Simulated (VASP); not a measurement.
# PtSe2 (P-3m1) in VASP: further runs, part 2 of 2

VASP 6.6.1. The steps go on from the part before.

**4. Single point, r2SCAN+rVV10**

POSCAR reads:

```
PtSe2
1.0
    3.7286604218      0.0000000000      0.0000000000
   -1.8643302109      3.2291146474      0.0000000000
    0.0000000000      0.0000000000      5.2770285205
Pt Se
1 2
Direct
    0.0000000000      0.0000000000      0.0000000000
    0.3333333333      0.6666666667      0.2462224555
    0.6666666667      0.3333333333      0.7537775445
```

INCAR.step1 reads:

```
SYSTEM = PtSe2
ALGO = Normal
EDIFF = 1E-4
ENCUT = 520
GGA = PE
ISMEAR = -1
LASPH = .True.
LCHARG = .False.
LREAL = .False.
LWAVE = .True.
NBANDS = 18
NELM = 60
PREC = Accurate
SIGMA = 0.02
```

INCAR.step2 reads:

```
SYSTEM = PtSe2
ALGO = Normal
BPARAM = 11.95
CPARAM = 0.0093
EDIFF = 1E-6
ENCUT = 520
ISIF = 2
ISMEAR = -1
ISTART = 1
IVDW_NL = 2
LASPH = .True.
LCHARG = .False.
LMIXTAU = .True.
LREAL = .False.
LUSE_VDW = .True.
LWAVE = .False.
METAGGA = R2SCAN
NBANDS = 18
NELM = 60
PREC = Accurate
SIGMA = 0.02
```

KPOINTS reads:

```
k-points
0
Gamma
  12 12 6
  0 0 0
```

Potentials or basis: VASP PAW PBE potentials, release 64 (Pt, Se).

Launch:

```console
$ cat potpaw_PBE.64/Pt/POTCAR potpaw_PBE.64/Se/POTCAR > POTCAR
$ cp INCAR.step1 INCAR
$ mpirun -np 1 vasp_std > vasp.out
$ cp INCAR.step2 INCAR
$ mpirun -np 1 vasp_std > vasp.out
```

OUTCAR:

```text
SYSTEM = PtSe2
   BPARAM = 11.95
   EDIFF = 1E-6
   ENCUT = 520
   ISIF = 2
   ISMEAR = -1
   ISTART = 1
   IVDW_NL = 2
   LASPH = .True.
   LREAL = .False.
   METAGGA = R2SCAN
   NELM = 60
   PREC = Accurate

 ion  position               nearest neighbor table
   1  0.000  0.000  0.000-   2 2.51   3 2.51   3 2.51   2 2.51   3 2.51   2 2.51
   2  0.333  0.667  0.246-   1 2.51   1 2.51   1 2.51
   3  0.667  0.333  0.754-   1 2.51   1 2.51   1 2.51

  LATTYP: Found a hexagonal cell.
 ALAT       =     3.7286604218
[... 699 lines left out ...]

  FORCE on cell =-STRESS in cart. coord.  units (eV):
  Direction    XX          YY          ZZ          XY          YZ          ZX
  --------------------------------------------------------------------------------------
  -------------------------------------------------------------------------------------
  Total        0.2013410      0.2013410      0.1457546      0.0000000      0.0000000      0.0000000
  in kB        5.0771156      5.0771156      3.6754210      0.0000000      0.0000000      0.0000000
  external PRESSURE =       4.6098840 kB  Pullay stress =       0.0000000 kB

 VOLUME and BASIS-vectors are now :
 -----------------------------------------------------------------------------
  energy-cutoff  :      520.00
  volume of cell :       63.54
      direct lattice vectors                 reciprocal lattice vectors
     3.728660422  0.000000000  0.000000000     0.268192833  0.154841204  0.000000000
    -1.864330211  3.229114647  0.000000000     0.000000000  0.309682408  0.000000000
     0.000000000  0.000000000  5.277028521     0.000000000  0.000000000  0.189500587

 POSITION                                       TOTAL-FORCE (eV/Angst)
 -----------------------------------------------------------------------------------
      0.00000      0.00000      0.00000         0.000000      0.000000      0.000000
     -0.00000      2.15274      1.29932        -0.000000      0.000000      0.037720
      1.86433      1.07637      3.97771         0.000000      0.000000     -0.037720
 -----------------------------------------------------------------------------------
    total drift:                               -0.000000      0.000000      0.000000

  FREE ENERGIE OF THE ION-ELECTRON SYSTEM (eV)
  ---------------------------------------------------
  free  energy   TOTEN  =       -81.0135566676 eV

  energy  without entropy=      -81.0132140937  energy(sigma->0) =      -81.01338538
```

OUTCAR.step1:

```text
SYSTEM = PtSe2
   EDIFF = 1E-4
   ENCUT = 520
   GGA = PE
   ISMEAR = -1
   LASPH = .True.
[... 728 lines left out ...]
      0.00000      0.00000      0.00000        -0.000000      0.000000      0.000000
     -0.00000      2.15274      1.29932         0.000000      0.000000      0.172278
      1.86433      1.07637      3.97771         0.000000     -0.000000     -0.172278
 -----------------------------------------------------------------------------------
    total drift:                               -0.000000      0.000000      0.000000

  FREE ENERGIE OF THE ION-ELECTRON SYSTEM (eV)
  ---------------------------------------------------
  free  energy   TOTEN  =       -14.2463783985 eV

  energy  without entropy=      -14.2455493775  energy(sigma->0) =      -14.24596389
```

OSZICAR.step1:

```text
N       E                     dE             d eps       ncg     rms          rms(c)
DAV:   1     0.109740138963E+03    0.10974E+03   -0.10015E+04  3648   0.107E+03
DAV:   2    -0.985329224620E+01   -0.11959E+03   -0.11568E+03  4448   0.210E+02
DAV:   3    -0.150124059938E+02   -0.51591E+01   -0.50983E+01  4402   0.433E+01
DAV:   4    -0.150521770058E+02   -0.39771E-01   -0.39752E-01  4516   0.415E+00
DAV:   5    -0.150526209004E+02   -0.44389E-03   -0.44388E-03  4308   0.419E-01    0.124E+01
DAV:   6    -0.144694005502E+02    0.58322E+00   -0.40968E+00  3718   0.188E+01    0.755E+00
DAV:   7    -0.142653237291E+02    0.20408E+00   -0.80755E-01  3668   0.888E+00    0.375E+00
DAV:   8    -0.142479470154E+02    0.17377E-01   -0.47782E-02  4000   0.161E+00    0.816E-01
DAV:   9    -0.142461700556E+02    0.17770E-02   -0.63795E-03  4112   0.765E-01    0.179E-01
DAV:  10    -0.142463830794E+02   -0.21302E-03   -0.11171E-03  4188   0.221E-01    0.471E-02
DAV:  11    -0.142463783985E+02    0.46809E-05   -0.59491E-05  2164   0.726E-02
   1 F= -.14246378E+02 E0= -.14245964E+02  d E =-.829021E-03
```

Wall time 4.4 min (1 thread of AMD EPYC 9R45 (Zen 5), shared host); peak memory 0.35 GiB.

What came out:

```yaml
Free_energy: -81.0136 eV
Pressure: 0.5 GPa
Largest_force: 0.038 eV/Å
Band_gap_on_the_k_mesh: zero (bands 11 and 12 overlap by 0.07 eV)
```

Forces in eV/Å, atoms in the order of the input:
```
Pt   0.000  0.000  0.000
Se   0.000  0.000  0.038
Se   0.000  0.000 -0.038
```

Caveat: the PAW data sets were made with another functional, which shifts forces and pressure a little; spin-orbit coupling is left out, which moves the levels of the heavy elements.

**5. The runs side by side**

| level | potentials or basis | gap on the mesh (eV) | pressure (GPa) | largest force (eV/Å) |
| --- | --- | --- | --- | --- |
| PBE | VASP PAW PBE potentials, release 64 (Pt, Se) | none | 3.8 | 0.17 |
| LDA | VASP PAW LDA potentials, release 64 (Pt, Se) | none | -3.2 | 0.20 |
| r2SCAN+rVV10 | VASP PAW PBE potentials, release 64 (Pt, Se) | none | 0.5 | 0.04 |

Alike in all rows: task single point; no spin polarisation; cell a = 3.729, b = 3.729, c = 5.277 Å, angles 90.0, 90.0, 120.0°, 3 atoms; k mesh 12 × 12 × 6; cutoff (eV) 520; smearing fermi-dirac 0.02 eV.

Caveats: spin-orbit coupling is left out, which moves the levels of the heavy elements; the cell stands under pressure (at least some runs); the cell stands under tension (at least some runs); the PAW data sets were made with another functional, which shifts forces and pressure a little (at least some runs).

Absolute energies hang on the potentials; compare differences alone.
